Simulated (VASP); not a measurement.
# RaCl2: single point with PBE

The system is RaCl2.

```
CELL_PARAMETERS angstrom
4.96818 0.00000 0.00000
-2.48409 4.30257 0.00000
0.00000 0.00000 7.29012
ATOMIC_POSITIONS crystal
Ra 0.00000 0.00000 0.00000
Cl 0.33333 0.66667 0.18977
Cl 0.66667 0.33333 0.81023
```

```json
{
  "Program": "VASP 6.6.1",
  "Task": "single point",
  "Functional": "PBE",
  "Potentials or basis": "VASP PAW PBE potentials, release 64 (Ra_sv, Cl)",
  "Cutoff": "520 eV",
  "k mesh": "6 × 6 × 4",
  "Occupations": "gaussian, width 0.05 eV",
  "Spin": "no spin polarisation",
  "Dipole correction": "no",
  "Further INCAR settings": "ALGO = Normal; EDIFF = 1e-06; NBANDS = 19"
}
```

```
Pressure               : -0.1 GPa
Largest force          : 0.005 eV/Å
Band gap on the k mesh : 4.97 eV (least direct gap 5.00 eV)
```

Forces on the atoms (eV/Å):
```
Ra   0.000  0.000  0.000
Cl   0.000  0.000 -0.005
Cl   0.000  0.000  0.005
```

Levels at points of the mesh, in eV from the valence-band top:
```
           k point  band 10  band 11  band 12  band 13  band 14  band 15
(0.00, 0.00, 0.00)    -0.09    -0.09    -0.03     4.97     6.84     6.84
(0.50, 0.00, 0.00)    -0.21    -0.21    -0.12     6.09     6.66     7.62
(0.00, 0.00, 0.50)    -0.17    -0.10    -0.10     5.79     6.64     6.79
(0.50, 0.00, 0.50)    -0.20    -0.20    -0.05     6.25     7.11     7.78
```

Run time: 35 s on 1 thread of Intel(R) Xeon(R) 6975P-C (Granite Rapids), with other jobs on the host, peak memory 0.32 GiB.

Caveat: spin-orbit coupling is left out, which moves the levels of the heavy elements; this functional lacks dispersion, which binds layers or chains, so the pressure and a relaxed spacing across them are unreliable. A k mesh can miss the band edges.
